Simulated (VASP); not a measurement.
Wanted: the native input for a VASP 6.6.1 run.

| Quantity | Value |
| --- | --- |
| Task | single point |
| Functional | PBEsol |
| Potentials or basis | VASP PAW PBE potentials, release 64 (Mo_sv) |
| Cutoff | 520 eV |
| k mesh | 16 × 16 × 1 |
| Occupations | methfessel-paxton, width 0.1 eV |
| Spin | no spin polarisation |
| Dipole correction | no |
| Further INCAR settings | ALGO = Normal; EDIFF = 1e-06; NBANDS = 73 |

The structure of Mo lies in POSCAR:

```
Mo
1.0
    3.1350000000      0.0000000000      0.0000000000
    0.0000000000      3.1350000000      0.0000000000
    0.0000000000      0.0000000000     24.5400000000
Mo
9
Direct
    0.0000000000      0.0000000000      0.2444987775
    0.5000000000      0.5000000000      0.3083740831
    0.0000000000      0.0000000000      0.3722493888
    0.5000000000      0.5000000000      0.4361246944
    0.0000000000      0.0000000000      0.5000000000
    0.5000000000      0.5000000000      0.5638753056
    0.0000000000      0.0000000000      0.6277506112
    0.5000000000      0.5000000000      0.6916259169
    0.0000000000      0.0000000000      0.7555012225
```

The input as run:

INCAR

```
  PREC = Accurate
  ENCUT = 520
  EDIFF = 1E-6
  ISMEAR = 1
  SIGMA = 0.1
  LREAL = False
  LASPH = True
  NELM = 80
  ALGO = Normal
  ISIF = 2
  LWAVE = False
  LCHARG = False
  GGA = PS
  NBANDS = 73
```

KPOINTS

```
Automatic mesh
0
Gamma
  16 16 1
```

Potentials or basis: VASP PAW PBE potentials, release 64 (Mo_sv).

Run with:

```console
$ cat potpaw_PBE.64/Mo_sv/POTCAR > POTCAR
$ mpirun -np 1 vasp_std > vasp.out
```

Results of the run:

```yaml
Largest_force: 1.556 eV/Å
Band_gap_on_the_k_mesh: zero (bands 63 and 64 overlap by 1.83 eV)
```

Caveat: there is no dipole correction, which matters where the two faces differ; the PAW data sets were made with another functional, which shifts forces and pressure a little.

Wall time 50 min on 1 thread of Intel Xeon 8259CL, with other jobs on the host, peak memory 0.62 GiB.
